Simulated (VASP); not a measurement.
# BN (P6_3mc) in VASP: a series of runs

The runs below take BN through single point, with LDA.

Program: VASP 6.6.1. These are calculated values, not measurements. Logs are shortened: lines on timing, memory, paths and dates and some standing lists are left out, and cuts for length are marked.

### Step 1. The cell of the first run

Symmetry: P6_3mc, No. 186, hexagonal system. The conventional cell has a = 2.523 Å, b = 2.523 Å, c = 4.175 Å, α = 90.00°, β = 90.00°, γ = 120.00°. B (site symmetry 3m) has 4 N at 1.55 to 1.56 Å within 2.1 Å. N (site symmetry 3m) has 4 B at 1.55 to 1.56 Å within 2.1 Å.

### Step 2. Single point, LDA

INCAR reads:

```
SYSTEM = BN
PREC = Accurate ; ENCUT = 600
EDIFF = 1E-6 ; ISMEAR = 0
SIGMA = 0.02 ; LREAL = .FALSE.
LASPH = .TRUE. ; NELM = 120
ALGO = Normal ; ISIF = 2
LWAVE = .FALSE. ; LCHARG = .FALSE.
NBANDS = 16 ; GGA_COMPAT = .FALSE.
```

KPOINTS reads:

```
Automatic mesh
0
G
  12 12 6
  0 0 0
```

POSCAR reads:

```
BN
1.0
    2.5231941770      0.0000000000      0.0000000000
   -1.2615970885      2.1851502560      0.0000000000
    0.0000000000      0.0000000000      4.1751300816
B N
2 2
Direct
    0.3333333333      0.6666666667     -0.0001978481
    0.6666666667      0.3333333333      0.4998021519
    0.3333333333      0.6666666667      0.3741978481
    0.6666666667      0.3333333333      0.8741978481
```

Potentials or basis: VASP PAW LDA potentials, release 64 (B, N).

Command:

```bash
$ cat potpaw_LDA.64/B/POTCAR potpaw_LDA.64/N/POTCAR > POTCAR
$ mpirun -np 1 vasp_std > vasp.out
```

OUTCAR:

```text
SYSTEM = BN
   PREC = Accurate
   ENCUT = 600
   EDIFF = 1E-6
   ISMEAR = 0
   LREAL = .FALSE.
   LASPH = .TRUE.
   NELM = 120
   ISIF = 2

 ion  position               nearest neighbor table
   1  0.333  0.667  1.000-   4 1.55   4 1.55   4 1.55   3 1.56
   2  0.667  0.333  0.500-   3 1.55   3 1.55   3 1.55   4 1.56
   3  0.333  0.667  0.374-   2 1.55   2 1.55   2 1.55   1 1.56
   4  0.667  0.333  0.874-   1 1.55   1 1.55   1 1.55   2 1.56

  LATTYP: Found a hexagonal cell.
 ALAT       =     2.5231941770
 C/A-ratio  =     1.6547002683

  Lattice vectors:

 A1 = (   2.5231941770,   0.0000000000,   0.0000000000)
 A2 = (  -1.2615970885,   2.1851502560,   0.0000000000)
 A3 = (   0.0000000000,   0.0000000000,   4.1751300816)

Analysis of symmetry for initial positions (statically):
=====================================================================
 Subroutine PRICEL returns:
 Original cell was already a primitive cell.

 Routine SETGRP: Setting up the symmetry group for a
 hexagonal supercell.

 Subroutine GETGRP returns: Found 12 space group operations
 (whereof  6 operations were pure point group operations)
 out of a pool of 24 trial point group operations.

The static configuration has the point symmetry C_3v.
 The point group associated with its full space group is C_6v.

Analysis of symmetry for dynamics (positions and initial velocities):
=====================================================================
 Subroutine PRICEL returns:
 Original cell was already a primitive cell.

 Routine SETGRP: Setting up the symmetry group for a
 hexagonal supercell.

 Subroutine GETGRP returns: Found 12 space group operations
 (whereof  6 operations were pure point group operations)
 out of a pool of 24 trial point group operations.

The dynamic configuration has the point symmetry C_3v.
 The point group associated with its full space group is C_6v.

 Subroutine INISYM returns: Found 12 space group operations
 (whereof  6 operations are pure point group operations),
 and found     1 'primitive' translations

----------------------------------------------------------------------------------------

                                     Primitive cell

  volume of cell :      23.0198

  direct lattice vectors                    reciprocal lattice vectors
     2.523194177  0.000000000  0.000000000     0.396323045  0.228817217  0.000000000
    -1.261597089  2.185150256  0.000000000     0.000000000  0.457634434  0.000000000
     0.000000000  0.000000000  4.175130082     0.000000000  0.000000000  0.239513495

  length of vectors
     2.523194177  2.523194177  4.175130082     0.457634434  0.457634434  0.239513495

  position of ions in fractional coordinates (direct lattice)
     0.333333333  0.666666667  0.999802152
     0.666666667  0.333333333  0.499802152
     0.333333333  0.666666667  0.374197848
     0.666666667  0.333333333  0.874197848

  ion indices of the primitive-cell ions
   primitive index   ion index
                 1           1
                 2           2
                 3           3
                 4           4

----------------------------------------------------------------------------------------

 KPOINTS: Automatic mesh

Automatic generation of k-mesh.
 Grid dimensions read from file:
 generate k-points for:   12   12    6

 Generating k-lattice:

  Cartesian coordinates                     Fractional coordinates (reciprocal lattice)
     0.033026920  0.019068101  0.000000000     0.083333333  0.000000000  0.000000000
     0.000000000  0.038136203  0.000000000     0.000000000  0.083333333  0.000000000
     0.000000000  0.000000000  0.039918916     0.000000000  0.000000000  0.166666667

  Length of vectors
     0.038136203  0.038136203  0.039918916

  Shift w.r.t. Gamma in fractional coordinates (k-lattice)
     0.000000000  0.000000000  0.000000000

 Subroutine IBZKPT returns following result:
 ===========================================

 Found     76 irreducible k-points:

 Following reciprocal coordinates:
            Coordinates               Weight
  0.000000  0.000000  0.000000      1.000000
  0.083333  0.000000  0.000000      6.000000
  0.166667  0.000000  0.000000      6.000000
  0.250000  0.000000  0.000000      6.000000
  0.333333  0.000000  0.000000      6.000000
  0.416667  0.000000  0.000000      6.000000
[... 16 lines left out ...]
  0.250000  0.000000  0.166667     12.000000
  0.333333  0.000000  0.166667     12.000000
 [... further k-points ...]
   k-points           NKPTS =     76   k-points in BZ     NKDIM =     76   number of bands    NBANDS=     16
   number of dos      NEDOS =    301   number of ions     NIONS =      4
   total plane-waves  NPLWV =  14400
   dimension x,y,z NGX =    20 NGY =   20 NGZ =   36
   dimension x,y,z NGXF=    40 NGYF=   40 NGZF=   72
   ions per type =               2   2
   NGX,Y,Z   is equivalent  to a cutoff of  13.18, 13.18, 14.33 a.u.
   NGXF,Y,Z  is equivalent  to a cutoff of  26.35, 26.35, 28.67 a.u.
 SYSTEM =  BN
   PREC   = accura    normal or accurate (medium, high low for compatibility)
   ISTART =      0    job   : 0-new  1-cont  2-samecut
   ICHARG =      2    charge: 1-file 2-atom 10-const
   ISPIN  =      1    spin polarized calculation?
   LNONCOLLINEAR =      F non collinear calculations
   LSORBIT =      F    spin-orbit coupling
   LASPH  =      T    aspherical Exc in radial PAW
   ENCUT  =  600.0 eV  44.10 Ry    6.64 a.u.   5.04  5.04  8.34*2*pi/ulx,y,z
   NELM   =    120;   NELMIN=  2; NELMDL= -5     # of ELM steps
   EDIFF  = 0.1E-05   stopping-criterion for ELM
   LREAL  =      F    real-space projection
[... 7 lines left out ...]
   TEBEG  =    0.0;   TEEND  =   0.0 temperature during run
   PSTRESS=    0.0 pullay stress
   NELECT =      16.0000    total number of electrons
   NUPDOWN=      -1.0000    fix difference up-down
   EMIN   =  10.00;   EMAX   =-10.00  energy-range for DOS
   EFERMI =   0.00;   METHOD = LEGACY
   ISMEAR =     0;   SIGMA  =   0.02  broadening in eV -4-tet -1-fermi 0-gaus
   EFERMI_NEDOS =   21; number of points for ismear=-14 and -15
   IALGO  =     38    algorithm
   IMIX   =      4    mixing-type and parameters
     AMIX     =   0.40;   BMIX     =  1.00
     AMIX_MAG =   1.60;   BMIX_MAG =  1.00
  volume/ion in A,a.u.               =       5.75        38.84
  Fermi-wavevector in a.u.,A,eV,Ry     =   1.450154  2.740394 28.612331  2.102947
  Thomas-Fermi vector in A             =   2.567799
   LORBIT       =      0    0 simple, 1 ext, 2 COOP (PROOUT), +10 PAW based schemes
   GGA     = CA    functional components
   LHFCALC =     F    Hartree Fock is set to
   AEXX    =    0.0000 exact exchange contribution
   IVDW    =     0    specifies the selected vdW correction
   LEPSILON=     F    determine dielectric tensor
   LRPA    =     F    only Hartree local field effects (RPA)
 non-spin polarized calculation
 Gauss-broadening in eV      SIGMA  =   0.02
  energy-cutoff  :      600.00
  volume of cell :       23.02
 maximum number of plane-waves:       780
   NGX = 11   NGY = 11   NGZ = 17

 number of electron      16.0000002 magnetization

 Free energy of the ion-electron system (eV)
  ---------------------------------------------------
  ext. energy  EPLUGINS =         0.00000000
  ---------------------------------------------------
  free energy    TOTEN  =       -38.76050289 eV

  energy without entropy =      -38.76050289  energy(sigma->0) =      -38.76050289

 E-fermi :   8.0236     XC(G=0): -13.2218

 val. band max:        7.8846867276   @ k =   0.0000   0.0000   0.0000
 cond. band min:      12.7885073984   @ k =   0.3333   0.3333   0.0000
 fundamental gap:      4.9038206708
 Fermi energy:         8.0235688957

 k-point     1 :       0.0000    0.0000    0.0000
  band No.  band energies     occupation
      1     -12.6688      2.00000
      2      -8.3323      2.00000
      3      -3.3180      2.00000
      4       5.6962      2.00000
      5       5.6962      2.00000
      6       7.5881      2.00000
[... 8 lines left out ...]
     15      19.8466      0.00000
     16      24.1876      0.00000

 k-point     2 :       0.0833    0.0000    0.0000
  band No.  band energies     occupation
      1     -12.5139      2.00000
      2      -8.2119      2.00000
      3      -3.1656      2.00000
      4       4.9995      2.00000
      5       5.4025      2.00000
      6       7.3109      2.00000
[... 8 lines left out ...]
     15      20.2982      0.00000
     16      23.9476      0.00000

 k-point     3 :       0.1667    0.0000    0.0000
  band No.  band energies     occupation
      1     -12.0536      2.00000
      2      -7.8667      2.00000
      3      -2.7141      2.00000
      4       3.3142      2.00000
      5       4.7153      2.00000
      6       5.8952      2.00000
[... 8 lines left out ...]
     15      21.4710      0.00000
     16      23.2419      0.00000

 k-point     4 :       0.2500    0.0000    0.0000
  band No.  band energies     occupation
      1     -11.3036      2.00000
      2      -7.3588      2.00000
      3      -1.9852      2.00000
      4       1.3073      2.00000
      5       3.9490      2.00000
      6       4.1108      2.00000
[... 8 lines left out ...]
     15      22.9839      0.00000
     16      23.4938      0.00000

 k-point     5 :       0.3333    0.0000    0.0000
  band No.  band energies     occupation
      1     -10.3023      2.00000
      2      -6.8630      2.00000
      3      -1.0747      2.00000
      4      -0.4493      2.00000
      5       2.3118      2.00000
      6       3.3056      2.00000
[... 8 lines left out ...]
     15      23.9600      0.00000
     16      24.4440      0.00000

 k-point     6 :       0.4167    0.0000    0.0000
  band No.  band energies     occupation
      1      -9.1562      2.00000
      2      -6.7785      2.00000
      3      -1.6037      2.00000
      4       0.0290      2.00000
      5       0.8400      2.00000
      6       2.8883      2.00000
[... 8 lines left out ...]
     15      24.1409      0.00000
     16      25.4926      0.00000

 k-point     7 :       0.5000    0.0000    0.0000
  band No.  band energies     occupation
      1      -8.3876      2.00000
      2      -7.1206      2.00000
      3      -1.7700      2.00000
      4      -0.0494      2.00000
      5       0.8303      2.00000
      6       2.7449      2.00000
[... 8 lines left out ...]
     15      24.4175      0.00000
     16      25.8719      0.00000

 k-point     8 :       0.0833    0.0833    0.0000
  band No.  band energies     occupation
      1     -12.2062      2.00000
      2      -7.9787      2.00000
      3      -2.8635      2.00000
      4       3.9559      2.00000
      5       4.7047      2.00000
      6       6.4823      2.00000
[... 8 lines left out ...]
     15      21.3477      0.00000
     16      23.5388      0.00000

 k-point     9 :       0.1667    0.0833    0.0000
  band No.  band energies     occupation
      1     -11.6005      2.00000
      2      -7.5481      2.00000
      3      -2.2715      2.00000
      4       2.2736      2.00000
      5       3.6521      2.00000
      6       5.1522      2.00000
[... 8 lines left out ...]
     15      22.6355      0.00000
     16      23.3200      0.00000
[... 172 lines left out ...]
 k-point    19 :       0.3333    0.3333    0.0000
  band No.  band energies     occupation
      1      -7.1310      2.00000
      2      -7.1310      2.00000
      3      -1.6983      2.00000
      4       0.6182      2.00000
      5       0.6182      2.00000
      6       2.2426      2.00000
[... 8 lines left out ...]
     15      23.3204      0.00000
     16      23.3204      0.00000

 k-point    20 :       0.0000    0.0000    0.1667
  band No.  band energies     occupation
      1     -12.4986      2.00000
      2      -8.9475      2.00000
      3      -2.4038      2.00000
      4       5.8169      2.00000
      5       5.8169      2.00000
      6       6.6857      2.00000
[... 8 lines left out ...]
     15      19.5260      0.00000
     16      23.7751      0.00000

 k-point    21 :       0.0833    0.0000    0.1667
  band No.  band energies     occupation
      1     -12.3445      2.00000
      2      -8.8179      2.00000
      3      -2.2665      2.00000
      4       5.1261      2.00000
      5       5.5283      2.00000
      6       6.5204      2.00000
[... 8 lines left out ...]
     15      19.9780      0.00000
     16      23.6512      0.00000

 k-point    22 :       0.1667    0.0000    0.1667
  band No.  band energies     occupation
      1     -11.8865      2.00000
      2      -8.4424      2.00000
      3      -1.8684      2.00000
      4       3.4605      2.00000
      5       4.8506      2.00000
      6       5.4527      2.00000
[... 8 lines left out ...]
     15      21.1470      0.00000
     16      23.2983      0.00000

 k-point    23 :       0.2500    0.0000    0.1667
  band No.  band energies     occupation
      1     -11.1413      2.00000
      2      -7.8723      2.00000
      3      -1.2853      2.00000
      4       1.5230      2.00000
      5       3.6667      2.00000
      6       4.0917      2.00000
[... 8 lines left out ...]
     15      22.6400      0.00000
     16      23.5947      0.00000

 k-point    24 :       0.3333    0.0000    0.1667
  band No.  band energies     occupation
      1     -10.1496      2.00000
      2      -7.2529      2.00000
      3      -1.1301      2.00000
      4       0.3502      2.00000
      5       1.8446      2.00000
      6       3.4531      2.00000
[... 8 lines left out ...]
     15      24.0519      0.00000
     16      24.4261      0.00000

 [... further k-points ...]

------------------------ aborting loop because EDIFF is reached ----------------------------------------

  FORCE on cell =-STRESS in cart. coord.  units (eV):
  Direction    XX          YY          ZZ          XY          YZ          ZX
  --------------------------------------------------------------------------------------
  -------------------------------------------------------------------------------------
  Total        0.1047570      0.1047570      0.1019133      0.0000000      0.0000000      0.0000000
  in kB        7.2910796      7.2910796      7.0931518      0.0000000      0.0000000      0.0000000
  external PRESSURE =       7.2251037 kB  Pullay stress =       0.0000000 kB

 VOLUME and BASIS-vectors are now :
 -----------------------------------------------------------------------------
  energy-cutoff  :      600.00
  volume of cell :       23.02
      direct lattice vectors                 reciprocal lattice vectors
     2.523194177  0.000000000  0.000000000     0.396323045  0.228817217  0.000000000
    -1.261597089  2.185150256  0.000000000     0.000000000  0.457634434  0.000000000
     0.000000000  0.000000000  4.175130082     0.000000000  0.000000000  0.239513495

 POSITION                                       TOTAL-FORCE (eV/Angst)
 -----------------------------------------------------------------------------------
     -0.00000      1.45677      4.17430        -0.000000      0.000000      0.001654
      1.26160      0.72838      2.08674         0.000000     -0.000000      0.001654
     -0.00000      1.45677      1.56232         0.000000     -0.000000     -0.001654
      1.26160      0.72838      3.64989        -0.000000      0.000000     -0.001654
 -----------------------------------------------------------------------------------
    total drift:                               -0.000000      0.000000     -0.000535

  FREE ENERGIE OF THE ION-ELECTRON SYSTEM (eV)
  ---------------------------------------------------
  free  energy   TOTEN  =       -38.7605028860 eV

  energy  without entropy=      -38.7605028860  energy(sigma->0) =      -38.76050289
```

Wall time 21 s (1 thread of Intel Xeon 8481C, shared host); peak memory 0.14 GiB.

Results:

```
Free energy            : -38.7605 eV
Pressure               : 0.7 GPa
Band gap on the k mesh : 4.90 eV (least direct gap 8.28 eV)
```

A k mesh can miss the band edges.

### Step 3. Single point, LDA (atoms moved along the polar distortion)

INCAR reads:

```
SYSTEM = BN
  PREC = Accurate
  ENCUT = 600
  EDIFF = 1E-6
  ISMEAR = 0
  SIGMA = 0.01
  LREAL = .False.
  LASPH = .True.
  NELM = 120
  ALGO = Normal
  ISIF = 2
  LWAVE = .False.
  LCHARG = .False.
  GGA = CA
  NBANDS = 16
  GGA_COMPAT = .False.
```

KPOINTS reads:

```
Automatic mesh
0
Gamma
  12 12 6
  0 0 0
```

POSCAR reads:

```
BN
1.0
    2.5231941770      0.0000000000      0.0000000000
   -1.2615970885      2.1851502560      0.0000000000
    0.0000000000      0.0000000000      4.1751300816
B N
2 2
Direct
    0.3333333333      0.6666666667     -0.0284588164
    0.6666666667      0.3333333333      0.4715411836
    0.3333333333      0.6666666667      0.4024588164
    0.6666666667      0.3333333333      0.9024588164
```

Potentials or basis: VASP PAW LDA potentials, release 64 (B, N).

Command:

```bash
$ cat potpaw_LDA.64/B/POTCAR potpaw_LDA.64/N/POTCAR > POTCAR
$ mpirun -np 1 vasp_std > vasp.out
```

Wall time 26 s (1 thread of AMD EPYC (Zen 3), shared host); peak memory 0.11 GiB.

It converged, with:

```
Free energy            : -37.8683 eV
Pressure               : 14.5 GPa
Largest force          : 2.791 eV/Å
Band gap on the k mesh : 4.26 eV (least direct gap 6.66 eV)
```

Forces on the atoms (eV/Å):
```
B    0.000  0.000  2.791
B    0.000  0.000  2.791
N    0.000  0.000 -2.791
N    0.000  0.000 -2.791
```

Stress tensor (GPa, compression positive):
```
 8.07  0.00  0.00
 0.00  8.07  0.00
 0.00  0.00 27.30
```

Levels at points of the mesh, in eV from the valence-band top:
| k point | band 5 | band 6 | band 7 | band 8 | band 9 | band 10 | band 11 | band 12 |
| --- | --- | --- | --- | --- | --- | --- | --- | --- |
| (0.00, 0.00, 0.00) | -4.03 | -2.35 | -2.35 | 0.00 | 6.73 | 7.55 | 7.55 | 8.72 |
| (0.50, 0.00, 0.00) | -7.50 | -7.04 | -4.78 | -4.27 | 5.39 | 6.33 | 9.98 | 10.62 |
| (0.00, 0.00, 0.50) | -3.25 | -3.25 | -3.25 | -3.25 | 8.30 | 8.30 | 8.68 | 8.68 |
| (0.50, 0.00, 0.50) | -6.03 | -6.03 | -3.53 | -3.53 | 4.41 | 4.41 | 7.87 | 7.87 |

Caveat: the cell differs from its parent crystal (atoms moved along the polar distortion); the stress differs along the axes, from 8 to 27 GPa; forces of over 1 eV/Å act on the atoms, so gaps and moduli don't describe the material at rest. A k mesh can miss the band edges.
